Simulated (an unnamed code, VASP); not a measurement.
**CdS: VASP beside the unnamed code**

The input INCAR:

```
ALGO = Normal
EDIFF = 1E-7
EDIFFG = -0.002
ENCUT = 630
GGA = CA
GGA_COMPAT = False
IBRION = 2
ISIF = 3
ISMEAR = 0
LASPH = True
LCHARG = False
LREAL = False
LWAVE = False
NELM = 120
NELMIN = 4
NSW = 100
PREC = Accurate
SIGMA = 0.02
```

The input KPOINTS:

```
k-points
0
Gamma
  6 6 4
```

The input POSCAR:

```
CdS
1.0
    4.1688381000      0.0000000000      0.0000000000
   -2.0844190500      3.6103197000      0.0000000000
    0.0000000000      0.0000000000      6.7796174100
Cd S
2 2
Direct
    0.6666666700      0.3333333300      0.5002243700
    0.3333333300      0.6666666700      0.0002243700
    0.6666666700      0.3333333300      0.8767756300
    0.3333333300      0.6666666700      0.3767756300
```

Input for the unnamed code:

```yaml
crystal:
  lattice:
    - [4.1688381, 0.0, 0.0]
    - [-2.08441905, 3.6103197, 0.0]
    - [0.0, 0.0, 6.77961741]
  atoms:
    - { symbol: Cd, position: [0.66666667, 0.33333333, 0.50022437] }
    - { symbol: Cd, position: [0.33333333, 0.66666667, 0.00022437] }
    - { symbol: S, position: [0.66666667, 0.33333333, 0.87677563] }
    - { symbol: S, position: [0.33333333, 0.66666667, 0.37677563] }
basis:
  ecutwfc: 600.0
kpoints:
  mp_grid: { grid: [6, 6, 4] }
hamiltonian:
  xc: lda
  pseudopotentials: { kind: paw, paw: { folder: soft_1 } }
scf:
  occupations: { method: gaussian, width: 0.02 }
output:
  forces: true
  stress: true
  eigenvalues: true
  write_density: true
  write_potential: true
  elf: true
  volumetric_format: npy
relax:
  adjacent_minimum: "off"
  f_tol: 0.002
  max_steps: 80
  cell: { stress_tol: 0.02 }
```

Alike in both runs: task relaxation of cell and atoms; functional LDA; k mesh 6 × 6 × 4; occupations gaussian, width 0.02 eV; no spin polarisation.

|  | VASP | unnamed code |
| --- | --- | --- |
| version | VASP 6.6.1 | unnamed code |
| potentials or method | VASP PAW LDA potentials, release 64 (Cd_sv_GW, S) | scalar-relativistic, plane waves, PAW |
| plane-wave cutoff (eV) | 630 | 600 |
| valence electrons in the cell | 52 | 52 |

```csv
,VASP,unnamed code,unnamed code less VASP
"gap on the k mesh at the Fermi level, each at its own relaxed structure (eV)",1.05,1.03,-0.020
relaxed volume (Å³/atom),23.89,23.86,-0.032
relaxed length of the cell vector where the two differ most in proportion (Å),4.077,4.074,-0.0028
```

The unnamed code warns that its potentials were made for another functional, while VASP's fit it. LDA's correlation is that of Perdew and Zunger in VASP and of Perdew and Wang (1992) in the unnamed code.

Run times:

- unnamed code: 16 s of wall time on 4 threads of an Intel Xeon Platinum 8259CL (Skylake/Cascade Lake), started by `dft run input.yaml --threads 4 --pin off --max-ram 10240MiB --backend cpu --events-out ev --progress --plain --runs-dir out`.

Each run was timed once on a shared host, so it is rough. The unnamed code's time covers its whole relaxation, of 6 steps. The unnamed code was a development build.
